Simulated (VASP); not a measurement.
# TlAt (Pm-3m) in VASP: single point with r2SCAN

Aim: the single point of TlAt with r2SCAN.

Everything below comes from runs of VASP 6.6.1. Logs are shortened: lines on timing, memory, paths and dates and some standing lists are left out, and cuts for length are marked.

### 1 The cell of the first run

The structure is cubic, space group Pm-3m (No. 221). Conventional cell: a = 4.328 Å, b = 4.328 Å, c = 4.328 Å, α = 90.00°, β = 90.00°, γ = 90.00°. Tl (site symmetry m-3m) has 8 At at 3.75 Å and 6 Tl at 4.33 Å within 4.9 Å. At (site symmetry m-3m) has 8 Tl at 3.75 Å and 6 At at 4.33 Å within 4.9 Å.

### 2 Single point, r2SCAN

The input, INCAR:

```
SYSTEM = TlAt
PREC = Accurate
ENCUT = 520
EDIFF = 1E-6
ISMEAR = -5
SIGMA = 0.05
LREAL = .FALSE.
LASPH = .TRUE.
NELM = 80
ALGO = Normal
ISIF = 2
LWAVE = .FALSE.
LCHARG = .FALSE.
METAGGA = R2SCAN
LMIXTAU = .TRUE.
LORBIT = 11
NEDOS = 1001
```

The input, KPOINTS:

```
Automatic mesh
0
G
  6 6 6
  0 0 0
```

The input, POSCAR:

```
TlAt
1.0
    4.3277001797      0.0000000000      0.0000000000
    0.0000000000      4.3277001797      0.0000000000
    0.0000000000      0.0000000000      4.3277001797
Tl At
1 1
Direct
    0.0000000000      0.0000000000      0.0000000000
    0.5000000000      0.5000000000      0.5000000000
```

Potentials or basis: VASP PAW PBE potentials, release 64 (Tl_d, At).

Started as:

```
> cat potpaw_PBE.64/Tl_d/POTCAR potpaw_PBE.64/At/POTCAR > POTCAR
> mpirun -np 1 vasp_std > vasp.out
```

OUTCAR:

```text
SYSTEM = TlAt
   PREC = Accurate
   ENCUT = 520
   EDIFF = 1E-6
   ISMEAR = -5
   LREAL = .FALSE.
   LASPH = .TRUE.
   NELM = 80
   ISIF = 2
   METAGGA = R2SCAN
   LORBIT = 11

 ion  position               nearest neighbor table
   1  0.000  0.000  0.000-   2 3.75   2 3.75   2 3.75   2 3.75   2 3.75   2 3.75   2 3.75   2 3.75

   2  0.500  0.500  0.500-   1 3.75   1 3.75   1 3.75   1 3.75   1 3.75   1 3.75   1 3.75   1 3.75

  LATTYP: Found a simple cubic cell.
 ALAT       =     4.3277001797

  Lattice vectors:

 A1 = (   4.3277001797,   0.0000000000,   0.0000000000)
 A2 = (   0.0000000000,   4.3277001797,   0.0000000000)
 A3 = (   0.0000000000,   0.0000000000,   4.3277001797)

Analysis of symmetry for initial positions (statically):
=====================================================================
 Subroutine PRICEL returns:
 Original cell was already a primitive cell.

 Routine SETGRP: Setting up the symmetry group for a
 simple cubic supercell.

 Subroutine GETGRP returns: Found 48 space group operations
 (whereof 48 operations were pure point group operations)
 out of a pool of 48 trial point group operations.

The static configuration has the point symmetry O_h .

Analysis of symmetry for dynamics (positions and initial velocities):
=====================================================================
 Subroutine PRICEL returns:
 Original cell was already a primitive cell.

 Routine SETGRP: Setting up the symmetry group for a
 simple cubic supercell.

 Subroutine GETGRP returns: Found 48 space group operations
 (whereof 48 operations were pure point group operations)
 out of a pool of 48 trial point group operations.

The dynamic configuration has the point symmetry O_h .

 Subroutine INISYM returns: Found 48 space group operations
 (whereof 48 operations are pure point group operations),
 and found     1 'primitive' translations

----------------------------------------------------------------------------------------

                                     Primitive cell

  volume of cell :      81.0534

  direct lattice vectors                    reciprocal lattice vectors
     4.327700180  0.000000000  0.000000000     0.231069612  0.000000000  0.000000000
     0.000000000  4.327700180  0.000000000     0.000000000  0.231069612  0.000000000
     0.000000000  0.000000000  4.327700180     0.000000000  0.000000000  0.231069612

  length of vectors
     4.327700180  4.327700180  4.327700180     0.231069612  0.231069612  0.231069612

  position of ions in fractional coordinates (direct lattice)
     0.000000000  0.000000000  0.000000000
     0.500000000  0.500000000  0.500000000

  ion indices of the primitive-cell ions
   primitive index   ion index
                 1           1
                 2           2

----------------------------------------------------------------------------------------

 KPOINTS: Automatic mesh

Automatic generation of k-mesh.
 Grid dimensions read from file:
 generate k-points for:    6    6    6

 Generating k-lattice:

  Cartesian coordinates                     Fractional coordinates (reciprocal lattice)
     0.038511602  0.000000000  0.000000000     0.166666667  0.000000000  0.000000000
     0.000000000  0.038511602  0.000000000     0.000000000  0.166666667  0.000000000
     0.000000000  0.000000000  0.038511602     0.000000000  0.000000000  0.166666667

  Length of vectors
     0.038511602  0.038511602  0.038511602

  Shift w.r.t. Gamma in fractional coordinates (k-lattice)
     0.000000000  0.000000000  0.000000000

 TETIRR: Found    104 inequivalent tetrahedra from     1296

 Subroutine IBZKPT returns following result:
 ===========================================

 Found     20 irreducible k-points:

 Following reciprocal coordinates:
            Coordinates               Weight
  0.000000  0.000000  0.000000      1.000000
  0.166667  0.000000  0.000000      6.000000
  0.333333  0.000000  0.000000      6.000000
  0.500000  0.000000  0.000000      3.000000
  0.166667  0.166667  0.000000     12.000000
  0.333333  0.166667  0.000000     24.000000
[... 12 lines left out ...]
  0.500000  0.500000  0.333333      6.000000
  0.500000  0.500000  0.500000      1.000000
   k-points           NKPTS =     20   k-points in BZ     NKDIM =     20   number of bands    NBANDS=     14
   number of dos      NEDOS =   1001   number of ions     NIONS =      2
   total plane-waves  NPLWV =  32768
   dimension x,y,z NGX =    32 NGY =   32 NGZ =   32
   dimension x,y,z NGXF=    64 NGYF=   64 NGZF=   64
   ions per type =               1   1
   NGX,Y,Z   is equivalent  to a cutoff of  12.29, 12.29, 12.29 a.u.
   NGXF,Y,Z  is equivalent  to a cutoff of  24.59, 24.59, 24.59 a.u.
 SYSTEM =  TlAt
   PREC   = accura    normal or accurate (medium, high low for compatibility)
   ISTART =      0    job   : 0-new  1-cont  2-samecut
   ICHARG =      2    charge: 1-file 2-atom 10-const
   ISPIN  =      1    spin polarized calculation?
   LNONCOLLINEAR =      F non collinear calculations
   LSORBIT =      F    spin-orbit coupling
   LASPH  =      T    aspherical Exc in radial PAW
   ENCUT  =  520.0 eV  38.22 Ry    6.18 a.u.   8.05  8.05  8.05*2*pi/ulx,y,z
   NELM   =     80;   NELMIN=  2; NELMDL= -5     # of ELM steps
   EDIFF  = 0.1E-05   stopping-criterion for ELM
   LREAL  =      F    real-space projection
   EDIFFG = 0.1E-04   stopping-criterion for IOM
   NSW    =      0    number of steps for IOM
   IBRION =     -1    ionic relax: 0-MD 1-quasi-New 2-CG
   NFREE  =      0    steps in history (QN), initial steepest desc. (CG)
   ISIF   =      2    stress and relaxation
   ISYM   =      2    0-nonsym 1-usesym 2-fastsym
   POTIM  = 0.5000    time-step for ionic-motion
   TEBEG  =    0.0;   TEEND  =   0.0 temperature during run
   PSTRESS=    0.0 pullay stress
   NELECT =      20.0000    total number of electrons
   NUPDOWN=      -1.0000    fix difference up-down
   EMIN   =  10.00;   EMAX   =-10.00  energy-range for DOS
   EFERMI =   0.00;   METHOD = LEGACY
   ISMEAR =    -5;   SIGMA  =   0.05  broadening in eV -4-tet -1-fermi 0-gaus
   EFERMI_NEDOS =   21; number of points for ismear=-14 and -15
   IALGO  =     38    algorithm
   IMIX   =      4    mixing-type and parameters
     AMIX     =   0.40;   BMIX     =  1.00
     AMIX_MAG =   1.60;   BMIX_MAG =  1.00
  volume/ion in A,a.u.               =      40.53       273.49
  Fermi-wavevector in a.u.,A,eV,Ry     =   1.026820  1.940408 14.345430  1.054359
  Thomas-Fermi vector in A             =   2.160733
   LORBIT       =     11    0 simple, 1 ext, 2 COOP (PROOUT), +10 PAW based schemes
   METAGGA = R2SCAN    functional components
   LHFCALC =     F    Hartree Fock is set to
   AEXX    =    0.0000 exact exchange contribution
   IVDW    =     0    specifies the selected vdW correction
   LEPSILON=     F    determine dielectric tensor
   LRPA    =     F    only Hartree local field effects (RPA)
 non-spin polarized calculation
 Fermi weights with tetrahedron method with Bloechl corrections
  energy-cutoff  :      520.00
  volume of cell :       81.05
 maximum number of plane-waves:      2212
   NGX = 17   NGY = 17   NGZ = 17

 number of electron      19.9999999 magnetization

 Free energy of the ion-electron system (eV)
  ---------------------------------------------------
  ext. energy  EPLUGINS =         0.00000000
  ---------------------------------------------------
  free energy    TOTEN  =      -114.16524204 eV

  energy without entropy =     -114.16524204  energy(sigma->0) =     -114.16524204

 E-fermi :   2.9774     XC(G=0):  -9.1211

 val. band max:        2.9589843720   @ k =   0.1667   0.1667   0.1667
 cond. band min:       4.7028438204   @ k =   0.5000   0.0000   0.0000
 fundamental gap:      1.7438594483
 Fermi energy:         2.9774495499

 k-point     1 :       0.0000    0.0000    0.0000
  band No.  band energies     occupation
      1     -11.1754      2.00000
      2      -7.9736      2.00000
      3      -7.9736      2.00000
      4      -7.8907      2.00000
      5      -7.8907      2.00000
      6      -7.8907      2.00000
      7      -2.0005      2.00000
      8       2.0470      2.00000
      9       2.0470      2.00000
     10       2.0470      2.00000
     11       8.9894      0.00000
     12       8.9894      0.00000
     13       9.3310      0.00000
     14       9.3310      0.00000

 k-point     2 :       0.1667    0.0000    0.0000
  band No.  band energies     occupation
      1     -11.1269      2.00000
      2      -7.9727      2.00000
      3      -7.9574      2.00000
      4      -7.8981      2.00000
      5      -7.8981      2.00000
      6      -7.8902      2.00000
      7      -2.1888      2.00000
      8       2.0497      2.00000
      9       2.1839      2.00000
     10       2.1839      2.00000
     11       7.5929      0.00000
     12       8.9032      0.00000
     13       8.9032      0.00000
     14       9.1594      0.00000

 k-point     3 :       0.3333    0.0000    0.0000
  band No.  band energies     occupation
      1     -11.0257      2.00000
      2      -7.9707      2.00000
      3      -7.9254      2.00000
      4      -7.9126      2.00000
      5      -7.9126      2.00000
      6      -7.8893      2.00000
      7      -2.5811      2.00000
      8       2.3270      2.00000
      9       2.4950      2.00000
     10       2.4950      2.00000
     11       5.6717      0.00000
     12       8.0618      0.00000
     13       8.0618      0.00000
     14       9.6360      0.00000

 k-point     4 :       0.5000    0.0000    0.0000
  band No.  band energies     occupation
      1     -10.9729      2.00000
      2      -7.9697      2.00000
      3      -7.9198      2.00000
      4      -7.9198      2.00000
      5      -7.9097      2.00000
      6      -7.8888      2.00000
      7      -2.7803      2.00000
      8       2.6763      2.00000
      9       2.6763      2.00000
     10       2.7029      2.00000
     11       4.7028      0.00000
     12       7.6415      0.00000
     13       7.6415      0.00000
     14      10.0656      0.00000

 k-point     5 :       0.1667    0.1667    0.0000
  band No.  band energies     occupation
      1     -11.0826      2.00000
      2      -7.9642      2.00000
      3      -7.9483      2.00000
      4      -7.9014      2.00000
      5      -7.8985      2.00000
      6      -7.8958      2.00000
      7      -2.2507      2.00000
      8       1.4660      2.00000
      9       2.3032      2.00000
     10       2.6707      2.00000
     11       6.8152      0.00000
[... 208 lines left out ...]
 k-point    18 :       0.5000    0.3333    0.3333
  band No.  band energies     occupation
      1     -10.7650      2.00000
      2      -7.9447      2.00000
      3      -7.9336      2.00000
      4      -7.9102      2.00000
      5      -7.8918      2.00000
      6      -7.8746      2.00000
      7      -1.4234      2.00000
      8       1.0110      2.00000
      9       1.0223      2.00000
     10       1.4865      2.00000
     11       5.2062      0.00000
     12       5.9186      0.00000
     13       6.6002      0.00000
     14      12.9160      0.00000

 k-point    19 :       0.5000    0.5000    0.3333
  band No.  band energies     occupation
      1     -10.7240      2.00000
      2      -7.9429      2.00000
      3      -7.9429      2.00000
      4      -7.9317      2.00000
      5      -7.8828      2.00000
      6      -7.8650      2.00000
      7      -1.1183      2.00000
      8       0.8691      2.00000
      9       0.8691      2.00000
     10       1.5279      2.00000
     11       5.4044      0.00000
     12       5.4044      0.00000
     13       5.4056      0.00000
     14      13.6879      0.00000

 k-point    20 :       0.5000    0.5000    0.5000
  band No.  band energies     occupation
      1     -10.6788      2.00000
      2      -7.9533      2.00000
      3      -7.9533      2.00000
      4      -7.9533      2.00000
      5      -7.8646      2.00000
      6      -7.8646      2.00000
      7      -0.9387      2.00000
      8       1.1923      2.00000
      9       1.1923      2.00000
     10       1.1923      2.00000
     11       4.7191      0.00000
     12       4.7191      0.00000
     13       4.7191      0.00000
     14      16.2251      0.00000

------------------------ aborting loop because EDIFF is reached ----------------------------------------

  FORCE on cell =-STRESS in cart. coord.  units (eV):
  Direction    XX          YY          ZZ          XY          YZ          ZX
  --------------------------------------------------------------------------------------
  -------------------------------------------------------------------------------------
  Total       -0.0153194     -0.0153194     -0.0153194     -0.0000000     -0.0000000     -0.0000000
  in kB       -0.3028178     -0.3028178     -0.3028178     -0.0000000     -0.0000000     -0.0000000
  external PRESSURE =      -0.3028178 kB  Pullay stress =       0.0000000 kB

 VOLUME and BASIS-vectors are now :
 -----------------------------------------------------------------------------
  energy-cutoff  :      520.00
  volume of cell :       81.05
      direct lattice vectors                 reciprocal lattice vectors
     4.327700180  0.000000000  0.000000000     0.231069612  0.000000000  0.000000000
     0.000000000  4.327700180  0.000000000     0.000000000  0.231069612  0.000000000
     0.000000000  0.000000000  4.327700180     0.000000000  0.000000000  0.231069612

 POSITION                                       TOTAL-FORCE (eV/Angst)
 -----------------------------------------------------------------------------------
      0.00000      0.00000      0.00000         0.000000      0.000000      0.000000
      2.16385      2.16385      2.16385         0.000000      0.000000      0.000000
 -----------------------------------------------------------------------------------
    total drift:                                0.000000      0.000000     -0.000000

  FREE ENERGIE OF THE ION-ELECTRON SYSTEM (eV)
  ---------------------------------------------------
  free  energy   TOTEN  =      -114.1652420421 eV

  energy  without entropy=     -114.1652420421  energy(sigma->0) =     -114.16524204

 total charge

# of ion       s       p       d       tot
------------------------------------------
    1        1.303   0.140   9.650  11.094
    2        1.798   3.377   0.011   5.186
--------------------------------------------------
tot          3.101   3.517   9.662  16.279
```

Run time: 32 s. Hardware: 1 thread of Intel Xeon 6975P-C (Granite Rapids), shared host; peak memory 0.2 GiB.

Results:

```
Free energy                                           : -114.1652 eV
Pressure                                              : 0.0 GPa
Band gap on the k mesh                                : 1.74 eV (least direct gap 2.00 eV)
Valence electrons inside the program's atomic spheres : Tl 11.09; At 5.19
```

Levels at points of the mesh, in eV from the valence-band top:
```tsv
k point	band 8	band 9	band 10	band 11	band 12	band 13
(0.00, 0.00, 0.00)	-0.91	-0.91	-0.91	6.03	6.03	6.37
(0.50, 0.00, 0.00)	-0.28	-0.28	-0.26	1.74	4.68	4.68
(0.50, 0.50, 0.00)	-2.76	-2.76	-0.10	4.85	4.85	5.74
(0.50, 0.50, 0.50)	-1.77	-1.77	-1.77	1.76	1.76	1.76
```

Caveat: the PAW data sets were made with another functional, which shifts forces and pressure a little; spin-orbit coupling is left out, which moves the levels of the heavy elements. A k mesh can miss the band edges.
